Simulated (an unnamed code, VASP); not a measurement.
**Two plane-wave programs on WC**

File INCAR:

```
SYSTEM = WC
PREC = Accurate
ENCUT = 520
EDIFF = 1E-7
ISMEAR = 0
SIGMA = 0.15
LREAL = .False.
LASPH = .True.
NELM = 60
ALGO = Normal
ISIF = 2
LWAVE = .False.
LCHARG = .False.
GGA = PE
NBANDS = 16
```

Contents of KPOINTS:

```
regular mesh
0
Gamma
  18 18 16
  0 0 0
```

The input POSCAR:

```
WC
1.0
    2.9005014360      0.0000000000      0.0000000000
   -1.4502507180      2.5119079273      0.0000000000
    0.0000000000      0.0000000000      2.8290000000
W C
1 1
Direct
    0.0000000000      0.0000000000     -0.1590668081
    0.6666666667      0.3333333333      0.5000000000
```

Input for the unnamed code:

```yaml
crystal:
  lattice:
    - [2.900501436, 0.0, 0.0]
    - [-1.450250718, 2.5119079273, 0.0]
    - [0.0, 0.0, 2.829]
  atoms:
    - { symbol: W, position: [0.0, 0.0, -0.1590668081] }
    - { symbol: C, position: [0.6666666667, 0.3333333333, 0.5] }
basis:
  ecutwfc: 420
kpoints:
  mp_grid: { grid: [18, 18, 16] }
hamiltonian:
  xc: pbe
scf:
  occupations: { method: gaussian, width: 0.15 }
output:
  forces: true
  stress: true
  eigenvalues: true
```

Alike in both runs: task single point; functional PBE; k mesh 18 × 18 × 16; occupations gaussian, width 0.15 eV; no spin polarisation.

|  | VASP | unnamed code |
| --- | --- | --- |
| version | VASP 6.6.1 | unnamed code |
| potentials or method | VASP PAW PBE potentials, release 64 (W_sv, C) | scalar-relativistic, plane waves, PAW |
| plane-wave cutoff (eV) | 520 | 420 |
| valence electrons in the cell | 18 | 18 |

```csv
,VASP,unnamed code,unnamed code less VASP
gap on the k mesh at the Fermi level (eV),none,none,-
rms of the force components (eV/Å),4.458,4.418,-0.0392
```

Atom by atom the forces differ by 0.039 eV/Å (rms over components). A gap of «none» marks a metal or a gap that the smearing closes.

Neither program's run includes spin-orbit coupling.

Cost of the runs:

|  | unnamed code | VASP |
| --- | --- | --- |
| wall time | 7.9 s | not given |
| run on | 1 thread | 1 core |
| processor | Intel Xeon Platinum 8488C (Sapphire Rapids) | Intel Xeon 6975P-C (Granite Rapids) |
| launch command | `dft run input.yaml --threads 1 --pin off --max-ram 2560MiB --backend cpu --events-out ev --progress --plain --runs-dir out` | `mpirun -np 1 vasp_std > vasp.out` |

Each run was timed once on a host shared with other jobs, which can slow it. A time includes anything else that the run computed. The unnamed code was a development build. These times show the scale of the cost.
